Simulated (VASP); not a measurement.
## N: single point with RPBE

N:

```
N
1.0
     6.30697    0.00000    0.00000
     0.00000    6.30697    0.00000
     0.00000    0.00000    6.30697
N
8
Direct
  0.05062 0.05062 0.05062
  0.44938 0.94938 0.55062
  0.55062 0.44938 0.94938
  0.94938 0.55062 0.44938
  0.94938 0.94938 0.94938
  0.55062 0.05062 0.44938
  0.44938 0.55062 0.05062
  0.05062 0.44938 0.55062
```

```json
{
 "Program": "VASP 6.6.1",
 "Task": "single point",
 "Functional": "RPBE",
 "Potentials or basis": "VASP PAW PBE potentials, release 64 (N)",
 "Cutoff": "520 eV",
 "k mesh": "3 × 3 × 3",
 "Occupations": "fermi-dirac, width 0.05 eV",
 "Spin": "no spin polarisation"
}
```

* Pressure: 1.5 GPa
* Largest force: 1.743 eV/Å
* Band gap on the k mesh: 7.69 eV (least direct gap 7.69 eV)

Forces in eV/Å, atoms in the order of the input:
```
N    1.006  1.006  1.006
N   -1.006 -1.006  1.006
N    1.006 -1.006 -1.006
N   -1.006  1.006 -1.006
N   -1.006 -1.006 -1.006
N    1.006  1.006 -1.006
N   -1.006  1.006  1.006
N    1.006 -1.006  1.006
```

Levels at points of the mesh, in eV from the valence-band top:
```
           k point  band 17  band 18  band 19  band 20  band 21  band 22  band 23  band 24
(0.00, 0.00, 0.00)    -0.43    -0.01    -0.01    -0.01     7.69     7.69     7.69     8.22
```

It took 15 s on 1 thread of Intel(R) Xeon(R) 6975P-C (Granite Rapids), with other jobs on the host, peak memory 0.3 GiB.

Caveat: the standard files for N, O and F lose accuracy on very short bonds; this functional lacks dispersion, which holds the molecules together, so the pressure and a relaxed volume are unreliable; the PAW data sets were made with another functional, which shifts forces and pressure a little; an odd mesh through Γ misses points on the zone boundary, where band edges can lie.
